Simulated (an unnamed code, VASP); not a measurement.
Two plane-wave programs on ZrB

```xyz
4
Lattice="2.4521 2.4521 0.0000 -2.4521 2.4521 0.0000 0.0000 0.0000 4.8060" Properties=species:S:1:pos:R:3 pbc="T T T"
Zr    0.0000    0.0000    0.0000
Zr    0.0000    2.4521    2.4030
B     0.0000    2.4521    0.0000
B     0.0000    0.0000    2.4030
```

Change from the starting cell: strain along c alone, the other axes held, atoms relaxed: -2.0 %.

Alike in both runs: task single point; functional PBE; k mesh 12 × 12 × 10; occupations gaussian, width 0.1 eV; no spin polarisation.

|  | VASP | unnamed code |
| --- | --- | --- |
| version | VASP 6.6.1 | unnamed code |
| potentials or method | VASP PAW PBE potentials, release 64 (Zr_sv, B), cutoff 520 eV | scalar-relativistic, plane waves, PAW |
| valence electrons in the cell | 30 | 30 |

VASP gave:

| Item | Value |
| --- | --- |
| gap on the k mesh at the Fermi level (eV) | none |
| pressure (GPa) | 3.6 |
| traceless stress, the component that is largest in VASP (GPa) | 4.69 |

Q: Which values does the unnamed code return?

A: gap on the k mesh at the Fermi level (eV): none; pressure (GPa): 3.5; traceless stress, the component that is largest in VASP (GPa): 4.68.

A gap of «none» marks a metal or a gap that the smearing closes.
